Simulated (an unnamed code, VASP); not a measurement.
**One calculation of SiS2, two programs**

File INCAR:

```
SYSTEM = SiS2
PREC     = Accurate       ! precision mode
ENCUT    = 500            ! plane-wave cutoff, eV
EDIFF    = 1E-6           ! SCF threshold, eV
ISMEAR   = -1             ! smearing method
SIGMA    = 0.02           ! smearing width, eV
LREAL    = .FALSE.        ! projectors in reciprocal space
LASPH    = .TRUE.         ! aspherical terms in the spheres
NELM     = 120            ! most SCF steps
ALGO     = Normal         ! electronic algorithm
ISIF     = 2              ! what is computed and relaxed
LWAVE    = .FALSE.        ! write WAVECAR
LCHARG   = .TRUE.         ! write CHGCAR
GGA      = PS             ! functional
LELF     = .TRUE.         ! ELF
LVHAR    = .TRUE.       
NBANDS   = 25             ! bands
GGA_COMPAT= .FALSE.
```

File KPOINTS:

```
Automatic mesh
0
G
  6 6 6
  0 0 0
```

Contents of POSCAR:

```
SiS2
1.0
   -2.7796146958      2.7796146958      4.3369798791
    2.7796146958     -2.7796146958      4.3369798791
    2.7796146958      2.7796146958     -4.3369798791
S Si
4 2
Direct
    0.6579888700      0.6250000000      0.5329888700
    0.3750000000      0.9079888700      0.0329888700
    0.8750000000      0.3420111300      0.9670111300
    0.0920111300      0.1250000000      0.4670111300
    0.0000000000      0.0000000000      0.0000000000
    0.7500000000      0.2500000000      0.5000000000
```

input.yaml

```yaml
crystal:
  lattice:
    - [-2.7796146958, 2.7796146958, 4.3369798791]
    - [2.7796146958, -2.7796146958, 4.3369798791]
    - [2.7796146958, 2.7796146958, -4.3369798791]
  atoms:
    - { symbol: S, position: [0.65798887, 0.625, 0.53298887] }
    - { symbol: S, position: [0.375, 0.90798887, 0.03298887] }
    - { symbol: S, position: [0.875, 0.34201113, 0.96701113] }
    - { symbol: S, position: [0.09201113, 0.125, 0.46701113] }
    - { symbol: Si, position: [0.0, 0.0, 0.0] }
    - { symbol: Si, position: [0.75, 0.25, 0.5] }
kpoints:
  mp_grid: { grid: [6, 6, 6] }
  band_path:
    path:
      - [[0.0, 0.0, 0.0], [-1.379059798901e-17, 1.379059798901e-17, 0.5], [0.25, 0.25, 0.25], [7.437968873199e-18, 0.5, -7.437968873199e-18], [0.0, 0.0, 0.0], [0.5, 0.5, -0.5], [0.3526914751127, 0.6473085248873, -0.3526914751127]]
      - [[-0.3526914751127, 0.3526914751127, 0.3526914751127], [0.0, 0.0, 0.0]]
      - [[-1.379059798901e-17, 1.379059798901e-17, 0.5], [-0.2053829502253, 0.2053829502253, 0.5]]
      - [[0.5, 0.5, -0.2053829502253], [0.5, 0.5, -0.5]]
    npoints: 10
hamiltonian:
  xc: pbesol
scf:
  occupations: { method: fermi_dirac, width: 0.02 }
  n_extra_bands: 5
output:
  forces: true
  stress: true
  eigenvalues: true
```

Alike in both runs: functional PBEsol; k mesh 6 × 6 × 6; occupations fermi-dirac, width 0.02 eV; no spin polarisation.

|  | VASP | unnamed code |
| --- | --- | --- |
| version | VASP 6.6.1 | unnamed code |
| potentials or method | VASP PAW PBE potentials, release 64 (S, Si) | unnamed-code PAW |
| plane-wave cutoff (eV) | 500 | 420 |
| valence electrons in the cell | 32 | 32 |
| task | single point | band structure |

The unnamed code gave:

- gap on the k mesh at the Fermi level (eV): 3.07
- least direct gap on the mesh (eV): 3.22
- pressure (GPa): 0.1
- traceless stress, the component that is largest in VASP (GPa): -0.43
- rms of the force components (eV/Å): 0.085

Problem. What did VASP give for the same quantities?

Solution. gap on the k mesh at the Fermi level (eV): 3.09; least direct gap on the mesh (eV): 3.23; pressure (GPa): 0.0; traceless stress, the component that is largest in VASP (GPa): -0.39; rms of the force components (eV/Å): 0.080.

VASP's potentials were made for PBE, not for PBEsol. Atom by atom the forces differ by 0.005 eV/Å (rms over components). The functional is the same, so the differences come from potentials, cutoffs and numerics.

Run times:

- unnamed code: 7.3 s of wall time on 2 threads of an AMD EPYC 7R13 (Zen 3), started by `dft run input.yaml --threads 2 --pin off --max-ram 29491MiB --backend cpu --events-out ev --progress --plain --runs-dir out`.

Each run was timed once on a shared host, so it is rough. A run may also have computed things that aren't shown. The unnamed code was a development build. These times show the scale of the cost.
